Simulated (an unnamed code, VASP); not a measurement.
# One calculation of MgO, two programs

```
Mg O
1.0
     0.00000    2.10377    2.10377
     2.10377    0.00000    2.10377
     2.10377    2.10377    0.00000
Mg O
1 1
Direct
  0.00000 0.00000 0.00000
  0.50000 0.50000 0.50000
```

Change from the starting cell: strained cell.

Alike in both runs: functional LDA; k mesh 10 × 10 × 10; occupations gaussian, width 0.02 eV; no spin polarisation.

The unnamed code relaxed the structure, and its values are those at the end. VASP's run is a single point on that final structure, the one shown.

|  | VASP | unnamed code |
| --- | --- | --- |
| version | VASP 6.6.1 | unnamed code |
| potentials or method | VASP PAW LDA potentials, release 64 (Mg_sv, O), cutoff 600 eV | scalar-relativistic, plane waves, PAW |
| valence electrons in the cell | 16 | 16 |

|  | VASP | unnamed code | unnamed code less VASP |
| --- | --- | --- | --- |
| gap on the k mesh at the Fermi level (eV) | 4.71 | 4.69 | -0.019 |
| least direct gap on the mesh (eV) | 4.71 | 4.69 | -0.019 |

LDA's correlation is that of Perdew and Zunger in VASP and of Perdew and Wang (1992) in the unnamed code. The unnamed code's warnings: stress scf threshold loose.

Noted on VASP's run: the cutoff is short for stress, so the pressure is rough.

Cost of the runs:

|  | unnamed code | VASP |
| --- | --- | --- |
| wall time | 0.7 s | not given |
| run on | 2 threads | 1 core |
| processor | Intel Xeon Platinum 8259CL (Skylake/Cascade Lake) | AMD EPYC 9R45 (Zen 5) |
| launch command | `dft run input.yaml --threads 2 --pin off --max-ram 6144MiB --backend cpu --events-out ev --progress --plain --runs-dir out` | `mpirun -np 1 vasp_std > vasp.out` |

Each run was timed once on a shared host, so it is rough. The unnamed code's time covers its whole relaxation. The unnamed code was a development build. These times show the scale of the cost.
